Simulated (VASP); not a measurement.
# Si3N4 (I-43d) in VASP: a series of runs

Si3N4 is run at these levels: PBEsol; tasks: single point.

Everything below comes from runs of VASP 6.6.1. Logs are shortened: lines on timing, memory, paths and dates and some standing lists are left out, and cuts for length are marked.

## Step 1: The cell of the first run

The structure is cubic, space group I-43d (No. 220). The conventional cell has a = 6.519 Å, b = 6.519 Å, c = 6.519 Å, α = 90.00°, β = 90.00°, γ = 90.00°. Si (site symmetry -4) has 4 N at 1.76 Å within 2.3 Å. N (site symmetry 3) has 3 Si at 1.76 Å within 2.3 Å.

## Step 2: Single point, PBEsol (9.89 Å³/atom)

Input file INCAR:

```
SYSTEM = Si3N4
PREC = Accurate
ENCUT = 520
EDIFF = 1E-6
ISMEAR = 0
SIGMA = 0.02
LREAL = .FALSE.
LASPH = .TRUE.
NELM = 100
ALGO = Normal
ISIF = 2
LWAVE = .FALSE.
LCHARG = .FALSE.
GGA = PS
NBANDS = 45
```

Input file KPOINTS:

```
regular mesh
0
G
  6 6 6
  0 0 0
```

Input file POSCAR:

```
Si3N4
1.0
   -3.2594977519      3.2594977519      3.2594977519
    3.2594977519     -3.2594977519      3.2594977519
    3.2594977519      3.2594977519     -3.2594977519
Si N
6 8
Direct
    0.2500000000      0.1250000000      0.8750000000
    0.8750000000      0.2500000000      0.1250000000
    0.7500000000      0.3750000000      0.6250000000
    0.6250000000      0.7500000000      0.3750000000
    0.1250000000      0.8750000000      0.2500000000
    0.3750000000      0.6250000000      0.7500000000
    0.5638666148      0.5638666148      0.5638666148
    0.4361333852      0.5000000000      0.0000000000
    0.5000000000      0.0000000000      0.9361333852
    0.0000000000      0.4361333852      0.5000000000
    0.9361333852      0.5000000000      0.0000000000
    0.0638666148      0.0638666148      0.0638666148
    0.0000000000      0.9361333852      0.5000000000
    0.5000000000      0.0000000000      0.4361333852
```

Potentials or basis: VASP PAW PBE potentials, release 64 (Si, N).

Launch:

```sh
$ cat potpaw_PBE.64/Si/POTCAR potpaw_PBE.64/N/POTCAR > POTCAR
$ mpirun -np 1 vasp_std > vasp.out
```

OUTCAR:

```text
SYSTEM = Si3N4
   PREC = Accurate
   ENCUT = 520
   EDIFF = 1E-6
   ISMEAR = 0
   LREAL = .FALSE.
   LASPH = .TRUE.
   NELM = 100
   ISIF = 2
   GGA = PS

 ion  position               nearest neighbor table
   1  0.250  0.125  0.875-   8 1.76   9 1.76  12 1.76  13 1.76   4 3.05   2 3.05   5 3.05   6 3.05
                             4 3.05   5 3.05   6 3.05   2 3.05
   2  0.875  0.250  0.125-   9 1.76  10 1.76  11 1.76  12 1.76   1 3.05   3 3.05   3 3.05   5 3.05
                             5 3.05   6 3.05   1 3.05   6 3.05
   3  0.750  0.375  0.625-   7 1.76  10 1.76  11 1.76  14 1.76   2 3.05   4 3.05   2 3.05   6 3.05
                             6 3.05   5 3.05   4 3.05   5 3.05
   4  0.625  0.750  0.375-   7 1.76   8 1.76  13 1.76  14 1.76   1 3.05   3 3.05   5 3.05   6 3.05
                             1 3.05   6 3.05   3 3.05   5 3.05
   5  0.125  0.875  0.250-  11 1.76  12 1.76  13 1.76  14 1.76   1 3.05   4 3.05   3 3.05   2 3.05
                             4 3.05   2 3.05   3 3.05   1 3.05
   6  0.375  0.625  0.750-   7 1.76   8 1.76   9 1.76  10 1.76   4 3.05   1 3.05   1 3.05   3 3.05
                             2 3.05   4 3.05   3 3.05   2 3.05
   7  0.564  0.564  0.564-   3 1.76   4 1.76   6 1.76
   8  0.436  0.500  0.000-   1 1.76   4 1.76   6 1.76
   9  0.500  0.000  0.936-   1 1.76   2 1.76   6 1.76
  10  0.000  0.436  0.500-   2 1.76   3 1.76   6 1.76
  11  0.936  0.500  0.000-   2 1.76   3 1.76   5 1.76
  12  0.064  0.064  0.064-   1 1.76   2 1.76   5 1.76
  13  0.000  0.936  0.500-   1 1.76   4 1.76   5 1.76
  14  0.500  0.000  0.436-   3 1.76   4 1.76   5 1.76

  LATTYP: Found a body centered cubic cell.
 ALAT       =     6.5189955038

  Lattice vectors:

 A1 = (  -3.2594977519,   3.2594977519,   3.2594977519)
 A2 = (   3.2594977519,  -3.2594977519,   3.2594977519)
 A3 = (   3.2594977519,   3.2594977519,  -3.2594977519)

Analysis of symmetry for initial positions (statically):
=====================================================================
 Subroutine PRICEL returns:
 Original cell was already a primitive cell.

 Routine SETGRP: Setting up the symmetry group for a
 body centered cubic supercell.

 Subroutine GETGRP returns: Found 24 space group operations
 (whereof  3 operations were pure point group operations)
 out of a pool of 48 trial point group operations.

The static configuration has the point symmetry C_3 .
 The point group associated with its full space group is T_d .

Analysis of symmetry for dynamics (positions and initial velocities):
=====================================================================
 Subroutine PRICEL returns:
 Original cell was already a primitive cell.

 Routine SETGRP: Setting up the symmetry group for a
 body centered cubic supercell.

 Subroutine GETGRP returns: Found 24 space group operations
 (whereof  3 operations were pure point group operations)
 out of a pool of 48 trial point group operations.

The dynamic configuration has the point symmetry C_3 .
 The point group associated with its full space group is T_d .

 Subroutine INISYM returns: Found 24 space group operations
 (whereof  3 operations are pure point group operations),
 and found     1 'primitive' translations

----------------------------------------------------------------------------------------

                                     Primitive cell

  volume of cell :     138.5199

  direct lattice vectors                    reciprocal lattice vectors
    -3.259497752  3.259497752  3.259497752     0.000000000  0.153397866  0.153397866
     3.259497752 -3.259497752  3.259497752     0.153397866  0.000000000  0.153397866
     3.259497752  3.259497752 -3.259497752     0.153397866  0.153397866  0.000000000

  length of vectors
     5.645615713  5.645615713  5.645615713     0.216937343  0.216937343  0.216937343

  position of ions in fractional coordinates (direct lattice)
     0.250000000  0.125000000  0.875000000
     0.875000000  0.250000000  0.125000000
     0.750000000  0.375000000  0.625000000
     0.625000000  0.750000000  0.375000000
     0.125000000  0.875000000  0.250000000
     0.375000000  0.625000000  0.750000000
     0.563866615  0.563866615  0.563866615
     0.436133385  0.500000000  0.000000000
     0.500000000  0.000000000  0.936133385
     0.000000000  0.436133385  0.500000000
     0.936133385  0.500000000  0.000000000
     0.063866615  0.063866615  0.063866615
     0.000000000  0.936133385  0.500000000
     0.500000000  0.000000000  0.436133385

  ion indices of the primitive-cell ions
   primitive index   ion index
                 1           1
                 2           2
                 3           3
                 4           4
                 5           5
                 6           6
                 7           7
                 8           8
                 9           9
                10          10
                11          11
                12          12
                13          13
                14          14

----------------------------------------------------------------------------------------

 KPOINTS: regular mesh

Automatic generation of k-mesh.
 Grid dimensions read from file:
 generate k-points for:    6    6    6

 Generating k-lattice:

  Cartesian coordinates                     Fractional coordinates (reciprocal lattice)
     0.000000000  0.025566311  0.025566311     0.166666667  0.000000000  0.000000000
     0.025566311  0.000000000  0.025566311     0.000000000  0.166666667  0.000000000
     0.025566311  0.025566311  0.000000000     0.000000000  0.000000000  0.166666667

  Length of vectors
     0.036156224  0.036156224  0.036156224

  Shift w.r.t. Gamma in fractional coordinates (k-lattice)
     0.000000000  0.000000000  0.000000000

 Subroutine IBZKPT returns following result:
 ===========================================

 Found     16 irreducible k-points:

 Following reciprocal coordinates:
            Coordinates               Weight
  0.000000  0.000000  0.000000      1.000000
  0.166667  0.000000  0.000000     12.000000
  0.333333  0.000000  0.000000     12.000000
  0.500000  0.000000  0.000000      6.000000
  0.166667  0.166667  0.000000     24.000000
  0.333333  0.166667 -0.000000     48.000000
[... 8 lines left out ...]
  0.500000  0.500000  0.333333     12.000000
  0.500000  0.500000  0.500000      1.000000
   k-points           NKPTS =     16   k-points in BZ     NKDIM =     16   number of bands    NBANDS=     45
   number of dos      NEDOS =    301   number of ions     NIONS =     14
   total plane-waves  NPLWV =  74088
   dimension x,y,z NGX =    42 NGY =   42 NGZ =   42
   dimension x,y,z NGXF=    84 NGYF=   84 NGZF=   84
   ions per type =               6   8
   NGX,Y,Z   is equivalent  to a cutoff of  12.37, 12.37, 12.37 a.u.
   NGXF,Y,Z  is equivalent  to a cutoff of  24.74, 24.74, 24.74 a.u.
 SYSTEM =  Si3N4
   PREC   = accura    normal or accurate (medium, high low for compatibility)
   ISTART =      0    job   : 0-new  1-cont  2-samecut
   ICHARG =      2    charge: 1-file 2-atom 10-const
   ISPIN  =      1    spin polarized calculation?
   LNONCOLLINEAR =      F non collinear calculations
   LSORBIT =      F    spin-orbit coupling
   LASPH  =      T    aspherical Exc in radial PAW
   ENCUT  =  520.0 eV  38.22 Ry    6.18 a.u.  10.50 10.50 10.50*2*pi/ulx,y,z
   NELM   =    100;   NELMIN=  2; NELMDL= -5     # of ELM steps
   EDIFF  = 0.1E-05   stopping-criterion for ELM
   LREAL  =      F    real-space projection
[... 7 lines left out ...]
   TEBEG  =    0.0;   TEEND  =   0.0 temperature during run
   PSTRESS=    0.0 pullay stress
   NELECT =      64.0000    total number of electrons
   NUPDOWN=      -1.0000    fix difference up-down
   EMIN   =  10.00;   EMAX   =-10.00  energy-range for DOS
   EFERMI =   0.00;   METHOD = LEGACY
   ISMEAR =     0;   SIGMA  =   0.02  broadening in eV -4-tet -1-fermi 0-gaus
   EFERMI_NEDOS =   21; number of points for ismear=-14 and -15
   IALGO  =     38    algorithm
   IMIX   =      4    mixing-type and parameters
     AMIX     =   0.40;   BMIX     =  1.00
     AMIX_MAG =   1.60;   BMIX_MAG =  1.00
  volume/ion in A,a.u.               =       9.89        66.77
  Fermi-wavevector in a.u.,A,eV,Ry     =   1.265603  2.391643 21.793142  1.601751
  Thomas-Fermi vector in A             =   2.398847
   LORBIT       =      0    0 simple, 1 ext, 2 COOP (PROOUT), +10 PAW based schemes
   GGA     = PS    functional components
   LHFCALC =     F    Hartree Fock is set to
   AEXX    =    0.0000 exact exchange contribution
   IVDW    =     0    specifies the selected vdW correction
   LEPSILON=     F    determine dielectric tensor
   LRPA    =     F    only Hartree local field effects (RPA)
 non-spin polarized calculation
 Gauss-broadening in eV      SIGMA  =   0.02
  energy-cutoff  :      520.00
  volume of cell :      138.52
 maximum number of plane-waves:      3781
 NGX is ok and might be reduce to    42

 number of electron      63.9999998 magnetization

 Free energy of the ion-electron system (eV)
  ---------------------------------------------------
  ext. energy  EPLUGINS =         0.00000000
  ---------------------------------------------------
  free energy    TOTEN  =      -119.12451132 eV

  energy without entropy =     -119.12451132  energy(sigma->0) =     -119.12451132

 E-fermi :   7.4985     XC(G=0): -11.4916

 val. band max:        7.3921148744   @ k =   0.3333   0.3333   0.0000
 cond. band min:      11.2452321371   @ k =  -0.1667   0.1667   0.1667
 fundamental gap:      3.8531172627
 Fermi energy:         7.4984810351

 k-point     1 :       0.0000    0.0000    0.0000
  band No.  band energies     occupation
      1     -10.6225      2.00000
      2      -7.7809      2.00000
      3      -7.7809      2.00000
      4      -7.7809      2.00000
      5      -7.2681      2.00000
      6      -7.2681      2.00000
[... 36 lines left out ...]
     43      14.9414      0.00000
     44      14.9414      0.00000

 k-point     2 :       0.1667    0.0000    0.0000
  band No.  band energies     occupation
      1     -10.4881      2.00000
      2      -8.0304      2.00000
      3      -7.8637      2.00000
      4      -7.8474      2.00000
      5      -7.3369      2.00000
      6      -7.2760      2.00000
[... 36 lines left out ...]
     43      15.0667      0.00000
     44      15.0880      0.00000

 k-point     3 :       0.3333    0.0000    0.0000
  band No.  band energies     occupation
      1     -10.0952      2.00000
      2      -8.7207      2.00000
      3      -7.9820      2.00000
      4      -7.9657      2.00000
      5      -7.3627      2.00000
      6      -7.3097      2.00000
[... 36 lines left out ...]
     43      15.3871      0.00000
     44      15.4608      0.00000

 k-point     4 :       0.5000    0.0000    0.0000
  band No.  band energies     occupation
      1      -9.4781      2.00000
      2      -9.4781      2.00000
      3      -8.0249      2.00000
      4      -8.0249      2.00000
      5      -7.3484      2.00000
      6      -7.3484      2.00000
[... 506 lines left out ...]
     43      15.4817      0.00000
     44      15.8817      0.00000

 k-point    15 :       0.5000    0.5000    0.3333
  band No.  band energies     occupation
      1      -9.0037      2.00000
      2      -9.0037      2.00000
      3      -8.3798      2.00000
      4      -8.3798      2.00000
      5      -7.8223      2.00000
      6      -7.8223      2.00000
[... 36 lines left out ...]
     43      15.8897      0.00000
     44      15.8898      0.00000

 k-point    16 :       0.5000    0.5000    0.5000
  band No.  band energies     occupation
      1      -8.4606      2.00000
      2      -8.4606      2.00000
      3      -8.4606      2.00000
      4      -8.4606      2.00000
      5      -8.4606      2.00000
      6      -8.4606      2.00000
[... 36 lines left out ...]
     43      15.6530      0.00000
     44      15.6530      0.00000
 [bands above 44 left out]

------------------------ aborting loop because EDIFF is reached ----------------------------------------

  FORCE on cell =-STRESS in cart. coord.  units (eV):
  Direction    XX          YY          ZZ          XY          YZ          ZX
  --------------------------------------------------------------------------------------
  -------------------------------------------------------------------------------------
  Total       -6.1605046     -6.1605046     -6.1605046      0.0000000     -0.0000000      0.0000000
  in kB      -71.2549138    -71.2549138    -71.2549138      0.0000000     -0.0000000      0.0000000
  external PRESSURE =     -71.2549138 kB  Pullay stress =       0.0000000 kB

 VOLUME and BASIS-vectors are now :
 -----------------------------------------------------------------------------
  energy-cutoff  :      520.00
  volume of cell :      138.52
      direct lattice vectors                 reciprocal lattice vectors
    -3.259497752  3.259497752  3.259497752     0.000000000  0.153397866  0.153397866
     3.259497752 -3.259497752  3.259497752     0.153397866  0.000000000  0.153397866
     3.259497752  3.259497752 -3.259497752     0.153397866  0.153397866  0.000000000

 POSITION                                       TOTAL-FORCE (eV/Angst)
 -----------------------------------------------------------------------------------
      2.44462      3.25950     -1.62975        -0.000000      0.000000      0.000000
     -1.62975      2.44462      3.25950        -0.000000      0.000000     -0.000000
      0.81487      3.25950      1.62975        -0.000000      0.000000     -0.000000
      1.62975      0.81487      3.25950        -0.000000      0.000000      0.000000
      3.25950     -1.62975      2.44462        -0.000000      0.000000     -0.000000
      3.25950      1.62975      0.81487        -0.000000      0.000000      0.000000
      1.83792      1.83792      1.83792        -0.000335     -0.000335     -0.000335
      0.20817     -0.20817      3.05132        -0.000335      0.000335      0.000335
      1.42158      4.68107     -1.42158         0.000335      0.000335     -0.000335
      3.05132      0.20817     -0.20817         0.000335     -0.000335      0.000335
     -1.42158      1.42158      4.68107        -0.000335      0.000335      0.000335
      0.20817      0.20817      0.20817        -0.000335     -0.000335     -0.000335
      4.68107     -1.42158      1.42158         0.000335     -0.000335      0.000335
     -0.20817      3.05132      0.20817         0.000335      0.000335     -0.000335
 -----------------------------------------------------------------------------------
    total drift:                                0.000002      0.000002      0.000002

  FREE ENERGIE OF THE ION-ELECTRON SYSTEM (eV)
  ---------------------------------------------------
  free  energy   TOTEN  =      -119.1245113182 eV

  energy  without entropy=     -119.1245113182  energy(sigma->0) =     -119.12451132
```

Run time: 55 s. Hardware: 1 thread of AMD EPYC 9R45 (Zen 5), shared host; peak memory 0.24 GiB.

What came out:

* Free energy: -119.1245 eV
* Pressure: -7.1 GPa
* Band gap on the k mesh: 3.85 eV (least direct gap 4.05 eV)

Caveat: the cell stands under tension; the PAW data sets were made with another functional, which shifts forces and pressure a little. A k mesh can miss the band edges.

[end of part 1 of 2]
